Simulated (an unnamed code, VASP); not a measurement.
## BaO in VASP and in the unnamed code

```xyz
2
Lattice="0.0000 2.8551 2.8551 2.8551 0.0000 2.8551 2.8551 2.8551 0.0000" Properties=species:S:1:pos:R:3 pbc="T T T"
Ba    0.0000    0.0000    0.0000
O     2.8551    2.8551    2.8551
```

Change from the starting cell: hydrostatic strain +3.0%.

Alike in both runs: task single point; functional r2SCAN; k mesh 8 × 8 × 8; non-collinear spin, spin-orbit coupling.

```csv
,VASP,unnamed code
version,VASP 6.6.1,unnamed code
potentials or method,"VASP PAW PBE potentials, release 64 (Ba_sv, O)","plane waves, PAW"
plane-wave cutoff (eV),660,500
occupations,"gaussian, width 0.01 eV",fixed
valence electrons in the cell,16,16
```

```tsv
	VASP	unnamed code	unnamed code less VASP
pressure (GPa)	-4.4	-5.5	-1.08
```

VASP's potentials were made for PBE, not for r2SCAN.

Run times:

- unnamed code: 6.1 s of wall time on 1 NVIDIA H100 GPU, with 2 threads of an AMD EPYC 7R13 (Zen 3).

Each run was timed once on a host shared with other jobs, which can slow it. A time includes anything else that the run computed. The unnamed code was a development build.
